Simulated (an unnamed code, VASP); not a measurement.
# Two plane-wave programs on TaN

```
Ta N
1.0
     0.00000    2.11949    2.11949
     2.11949    0.00000    2.11949
     2.11949    2.11949    0.00000
Ta N
1 1
Cartesian
  2.1195 2.1195 2.1195
  0.0000 0.0000 0.0000
```

Change from the starting cell: mode 4 frozen in at +0.000 Å, equal normal strain along x, y and z -0.0250.

Alike in both runs: task single point; functional LDA; k mesh 18 × 18 × 18; occupations gaussian, width 0.15 eV; no spin polarisation.

|  | VASP | unnamed code |
| --- | --- | --- |
| version | VASP 6.6.1 | unnamed code |
| potentials or method | VASP PAW LDA potentials, release 64 (Ta_sv_GW, N), cutoff 600 eV | scalar-relativistic, plane waves, PAW |
| valence electrons in the cell | 18 | 18 |

VASP gave:

```
gap on the k mesh at the Fermi level (eV) : none
pressure (GPa)                            : 35.7
```

Which values does the unnamed code return?

gap on the k mesh at the Fermi level (eV): none; pressure (GPa): 33.7.

LDA's correlation is that of Perdew and Zunger in VASP and of Perdew and Wang (1992) in the unnamed code. A gap of «none» marks a metal or a gap that the smearing closes. Both programs put the cell under a high pressure, so it lies far from rest at this level.

Neither program's run includes spin-orbit coupling.

Run times:

|  | VASP | unnamed code |
| --- | --- | --- |
| wall time | not given | 4.2 s |
| run on | 1 core | 1 thread |
| processor | AMD EPYC 7R13 (Zen 3) | AMD EPYC 7R43 (Zen 3) |
| launch command | `mpirun -np 1 vasp_std > vasp.out` | `dft run input.yaml --threads 1 --pin off --max-ram 2048MiB --backend cpu --events-out ev --progress --plain --runs-dir out` |

Each time is that of a single run on a shared host, so it is rough. A time includes anything else that the run computed. The unnamed code was a development build.
